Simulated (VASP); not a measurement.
# ZnO (P6_3mc) in VASP: further runs

Aim: see how the results for ZnO move with the level of theory and the settings. Levels: PBE, LDA. Tasks: single point, relaxation of the atoms.

Everything below comes from runs of VASP 6.6.1. Logs are shortened: lines on timing, memory, paths and dates and some standing lists are left out, and cuts for length are marked.

## 1. The cell of the first run

The structure is hexagonal, space group P6_3mc (No. 186). The conventional cell has a = 3.231 Å, b = 3.231 Å, c = 5.207 Å, α = 90.00°, β = 90.00°, γ = 120.00°. Within 2.6 Å of Zn (site symmetry 3m) lie 4 O at 1.97 to 1.98 Å. Within 2.6 Å of O (site symmetry 3m) lie 4 Zn at 1.97 to 1.98 Å.

## 2. Single point, PBE

File INCAR:

```
PREC = Accurate
ENCUT = 600
EDIFF = 1E-6
ISMEAR = 0
SIGMA = 0.03
LREAL = F
LASPH = T
NELM = 120
ALGO = Normal
ISIF = 2
LWAVE = F
LCHARG = F
GGA = PE
NBANDS = 26
GGA_COMPAT = F
```

File KPOINTS:

```
Automatic mesh
0
Gamma
  8 8 5
```

File POSCAR:

```
ZnO
1.0
    3.2305000018      0.0000000000      0.0000000000
   -1.6152500009      2.7976950685      0.0000000000
    0.0000000000      0.0000000000      5.2070000000
Zn O
2 2
Direct
    0.3333333333      0.6666666667      0.0013341994
    0.6666666667      0.3333333333      0.5013341994
    0.3333333333      0.6666666667      0.3806658006
    0.6666666667      0.3333333333      0.8806658006
```

Potentials or basis: VASP PAW PBE potentials, release 64 (Zn, O).

Launch:

```
$ cat potpaw_PBE.64/Zn/POTCAR potpaw_PBE.64/O/POTCAR > POTCAR
$ mpirun -np 1 vasp_std > vasp.out
```

OUTCAR:

```text
PREC = Accurate
   ENCUT = 600
   EDIFF = 1E-6
   ISMEAR = 0
   LREAL = F
   LASPH = T
   NELM = 120
   ISIF = 2
   GGA = PE

 ion  position               nearest neighbor table
   1  0.333  0.667  0.001-   4 1.97   4 1.97   4 1.97   3 1.98
   2  0.667  0.333  0.501-   3 1.97   3 1.97   3 1.97   4 1.98
   3  0.333  0.667  0.381-   2 1.97   2 1.97   2 1.97   1 1.98
   4  0.667  0.333  0.881-   1 1.97   1 1.97   1 1.97   2 1.98

  LATTYP: Found a hexagonal cell.
 ALAT       =     3.2305000018
 C/A-ratio  =     1.6118247940

  Lattice vectors:

 A1 = (   3.2305000018,   0.0000000000,   0.0000000000)
 A2 = (  -1.6152500009,   2.7976950685,   0.0000000000)
 A3 = (   0.0000000000,   0.0000000000,   5.2070000000)

Analysis of symmetry for initial positions (statically):
=====================================================================
 Subroutine PRICEL returns:
 Original cell was already a primitive cell.

 Routine SETGRP: Setting up the symmetry group for a
 hexagonal supercell.

 Subroutine GETGRP returns: Found 12 space group operations
 (whereof  6 operations were pure point group operations)
 out of a pool of 24 trial point group operations.

The static configuration has the point symmetry C_3v.
 The point group associated with its full space group is C_6v.

Analysis of symmetry for dynamics (positions and initial velocities):
=====================================================================
 Subroutine PRICEL returns:
 Original cell was already a primitive cell.

 Routine SETGRP: Setting up the symmetry group for a
 hexagonal supercell.

 Subroutine GETGRP returns: Found 12 space group operations
 (whereof  6 operations were pure point group operations)
 out of a pool of 24 trial point group operations.

The dynamic configuration has the point symmetry C_3v.
 The point group associated with its full space group is C_6v.

 Subroutine INISYM returns: Found 12 space group operations
 (whereof  6 operations are pure point group operations),
 and found     1 'primitive' translations

----------------------------------------------------------------------------------------

                                     Primitive cell

  volume of cell :      47.0606

  direct lattice vectors                    reciprocal lattice vectors
     3.230500002  0.000000000  0.000000000     0.309549605  0.178718548  0.000000000
    -1.615250001  2.797695068  0.000000000     0.000000000  0.357437096  0.000000000
[... 83 lines left out ...]
   ISPIN  =      1    spin polarized calculation?
   LNONCOLLINEAR =      F non collinear calculations
   LSORBIT =      F    spin-orbit coupling
   LASPH  =      T    aspherical Exc in radial PAW
   ENCUT  =  600.0 eV  44.10 Ry    6.64 a.u.   6.45  6.45 10.40*2*pi/ulx,y,z
   NELM   =    120;   NELMIN=  2; NELMDL= -5     # of ELM steps
   EDIFF  = 0.1E-05   stopping-criterion for ELM
   LREAL  =      F    real-space projection
   EDIFFG = 0.1E-04   stopping-criterion for IOM
   NSW    =      0    number of steps for IOM
   IBRION =     -1    ionic relax: 0-MD 1-quasi-New 2-CG
   NFREE  =      0    steps in history (QN), initial steepest desc. (CG)
   ISIF   =      2    stress and relaxation
   ISYM   =      2    0-nonsym 1-usesym 2-fastsym
   POTIM  = 0.5000    time-step for ionic-motion
   TEBEG  =    0.0;   TEEND  =   0.0 temperature during run
   PSTRESS=    0.0 pullay stress
   NELECT =      36.0000    total number of electrons
   NUPDOWN=      -1.0000    fix difference up-down
   EMIN   =  10.00;   EMAX   =-10.00  energy-range for DOS
   EFERMI =   0.00;   METHOD = LEGACY
   ISMEAR =     0;   SIGMA  =   0.03  broadening in eV -4-tet -1-fermi 0-gaus
   EFERMI_NEDOS =   21; number of points for ismear=-14 and -15
   IALGO  =     38    algorithm
   IMIX   =      4    mixing-type and parameters
     AMIX     =   0.40;   BMIX     =  1.00
     AMIX_MAG =   1.60;   BMIX_MAG =  1.00
  volume/ion in A,a.u.               =      11.77        79.40
  Fermi-wavevector in a.u.,A,eV,Ry     =   1.497234  2.829363 30.500323  2.241711
  Thomas-Fermi vector in A             =   2.609148
   LORBIT       =      0    0 simple, 1 ext, 2 COOP (PROOUT), +10 PAW based schemes
   GGA     = PE    functional components
   LHFCALC =     F    Hartree Fock is set to
   AEXX    =    0.0000 exact exchange contribution
   IVDW    =     0    specifies the selected vdW correction
   LEPSILON=     F    determine dielectric tensor
   LRPA    =     F    only Hartree local field effects (RPA)
 non-spin polarized calculation
 Gauss-broadening in eV      SIGMA  =   0.03
  energy-cutoff  :      600.00
  volume of cell :       47.06
 maximum number of plane-waves:      1595
 NGX is ok and might be reduce to    28

 number of electron      36.0000003 magnetization

 Free energy of the ion-electron system (eV)
  ---------------------------------------------------
  ext. energy  EPLUGINS =         0.00000000
  ---------------------------------------------------
  free energy    TOTEN  =       -17.80383792 eV

  energy without entropy =      -17.80383792  energy(sigma->0) =      -17.80383792

 E-fermi :   1.4422     XC(G=0): -10.9722

 val. band max:        1.3104327774   @ k =   0.0000   0.0000   0.0000
 cond. band min:       2.1090422821   @ k =   0.0000   0.0000   0.0000
 fundamental gap:      0.7986095047
 Fermi energy:         1.4421635319

 k-point     1 :       0.0000    0.0000    0.0000
  band No.  band energies     occupation
      1     -16.8777      2.00000
      2     -16.1389      2.00000
      3      -4.4455      2.00000
      4      -4.4455      2.00000
      5      -4.4233      2.00000
      6      -4.3969      2.00000
[... 685 lines left out ...]
     25      14.9405      0.00000
     26      15.1952      0.00000

 [... further k-points ...]
[... 5 lines left out ...]
  --------------------------------------------------------------------------------------
  -------------------------------------------------------------------------------------
  Total        2.2237410      2.2237410      2.2621487      0.0000000      0.0000000      0.0000000
  in kB       75.7071830     75.7071830     77.0147729      0.0000000      0.0000000      0.0000000
  external PRESSURE =      76.1430463 kB  Pullay stress =       0.0000000 kB

 VOLUME and BASIS-vectors are now :
 -----------------------------------------------------------------------------
  energy-cutoff  :      600.00
  volume of cell :       47.06
      direct lattice vectors                 reciprocal lattice vectors
     3.230500002  0.000000000  0.000000000     0.309549605  0.178718548  0.000000000
    -1.615250001  2.797695068  0.000000000     0.000000000  0.357437096  0.000000000
     0.000000000  0.000000000  5.207000000     0.000000000  0.000000000  0.192049165

 POSITION                                       TOTAL-FORCE (eV/Angst)
 -----------------------------------------------------------------------------------
     -0.00000      1.86513      0.00695        -0.000000     -0.000000     -0.002357
      1.61525      0.93257      2.61045         0.000000      0.000000     -0.002357
     -0.00000      1.86513      1.98213         0.000000      0.000000      0.002357
      1.61525      0.93257      4.58563        -0.000000      0.000000      0.002357
 -----------------------------------------------------------------------------------
    total drift:                               -0.000000     -0.000000     -0.002232

  FREE ENERGIE OF THE ION-ELECTRON SYSTEM (eV)
  ---------------------------------------------------
  free  energy   TOTEN  =       -17.8038379200 eV

  energy  without entropy=      -17.8038379200  energy(sigma->0) =      -17.80383792
```

OSZICAR:

```text
N       E                     dE             d eps       ncg     rms          rms(c)
DAV:   1     0.319155341103E+03    0.31916E+03   -0.19656E+04  1568   0.222E+03
DAV:   2     0.149959277465E+02   -0.30416E+03   -0.28419E+03  1608   0.444E+02
DAV:   3    -0.202637024907E+02   -0.35260E+02   -0.34721E+02  1726   0.150E+02
DAV:   4    -0.210412358571E+02   -0.77753E+00   -0.77522E+00  1696   0.226E+01
DAV:   5    -0.210451546032E+02   -0.39187E-02   -0.39184E-02  1748   0.168E+00    0.150E+01
DAV:   6    -0.176282378795E+02    0.34169E+01   -0.65306E+00  2406   0.614E+01    0.922E+00
DAV:   7    -0.178416217330E+02   -0.21338E+00   -0.29664E+00  1600   0.170E+01    0.550E+00
DAV:   8    -0.178531208767E+02   -0.11499E-01   -0.50120E-01  2308   0.781E+00    0.164E+00
DAV:   9    -0.178008912499E+02    0.52230E-01   -0.10871E-01  2310   0.665E+00    0.286E-01
DAV:  10    -0.178037490849E+02   -0.28578E-02   -0.37720E-02  1580   0.133E+00    0.136E-01
DAV:  11    -0.178037974692E+02   -0.48384E-04   -0.51982E-04  1660   0.217E-01    0.347E-02
DAV:  12    -0.178038354655E+02   -0.37996E-04   -0.81261E-05  1834   0.224E-01    0.197E-02
DAV:  13    -0.178038436093E+02   -0.81438E-05   -0.21457E-05  1814   0.941E-02    0.199E-02
DAV:  14    -0.178038380230E+02    0.55863E-05   -0.11809E-05  2012   0.399E-02    0.254E-03
DAV:  15    -0.178038379200E+02    0.10306E-06   -0.34924E-06  1534   0.161E-02
   1 F= -.17803838E+02 E0= -.17803838E+02  d E =-.447444E-12
```

stdout:

```text
POSCAR found type information on POSCAR ZnO
 POSCAR found :  2 types and       4 ions
 scaLAPACK will be used
 LDA part: xc-table for (Slater+PW92), standard interpolation
 POSCAR, INCAR and KPOINTS ok, starting setup
 FFT: planning ... GRIDC
 FFT: planning ... GRID_SOFT
 FFT: planning ... GRID
 WAVECAR not read
 entering main loop
```

It took 86 s on 1 thread of Intel Xeon (Emerald Rapids), shared host; peak memory 0.19 GiB.

What came out:

```
Free energy            : -17.8038 eV
Pressure               : 7.6 GPa
Band gap on the k mesh : 0.80 eV
```

Forces on the atoms (eV/Å):
```
Zn   0.000  0.000 -0.002
Zn   0.000  0.000 -0.002
O    0.000  0.000  0.002
O    0.000  0.000  0.002
```

Caveat: the cell stands under pressure; semilocal functionals underestimate gaps, and a narrow one can read as zero.

## 3. Single point, LDA

File INCAR:

```
SYSTEM = ZnO
ALGO = Normal
EDIFF = 1E-6
ENCUT = 600
GGA_COMPAT = .False.
ISIF = 2
ISMEAR = 0
LASPH = .True.
LCHARG = .False.
LREAL = .False.
LWAVE = .False.
NBANDS = 26
NELM = 120
PREC = Accurate
SIGMA = 0.05
```

File KPOINTS:

```
k-points
0
Gamma
  8 8 5
  0 0 0
```

File POSCAR:

```
ZnO
1.0
    3.2305000018      0.0000000000      0.0000000000
   -1.6152500009      2.7976950685      0.0000000000
    0.0000000000      0.0000000000      5.2070000000
Zn O
2 2
Direct
    0.3333333333      0.6666666667      0.0013797506
    0.6666666667      0.3333333333      0.5013797506
    0.3333333333      0.6666666667      0.3806202494
    0.6666666667      0.3333333333      0.8806202494
```

Potentials or basis: VASP PAW LDA potentials, release 64 (Zn, O).

Launch:

```
$ cat potpaw_LDA.64/Zn/POTCAR potpaw_LDA.64/O/POTCAR > POTCAR
$ mpirun -np 1 vasp_std > vasp.out
```

It took 72 s on 1 thread of Intel Xeon (Emerald Rapids), shared host; peak memory 0.17 GiB.

It converged, with:

```
Free energy            : -21.1445 eV
Pressure               : -4.7 GPa
Band gap on the k mesh : 0.75 eV
```

Stress tensor (GPa, compression positive):
```
-4.84  0.00  0.00
 0.00 -4.84  0.00
 0.00  0.00 -4.50
```

Levels at points of the mesh, in eV from the valence-band top:
| k point | band 15 | band 16 | band 17 | band 18 | band 19 | band 20 | band 21 | band 22 |
| --- | --- | --- | --- | --- | --- | --- | --- | --- |
| (0.00, 0.00, 0.00) | -0.82 | -0.09 | 0.00 | 0.00 | 0.75 | 5.14 | 8.10 | 12.75 |
| (0.50, 0.00, 0.00) | -2.91 | -2.33 | -1.33 | -0.86 | 5.73 | 6.72 | 7.43 | 8.44 |

Caveat: the cell stands under tension; semilocal functionals underestimate gaps, and a narrow one can read as zero.

(Part 1 of 2 ends here.)
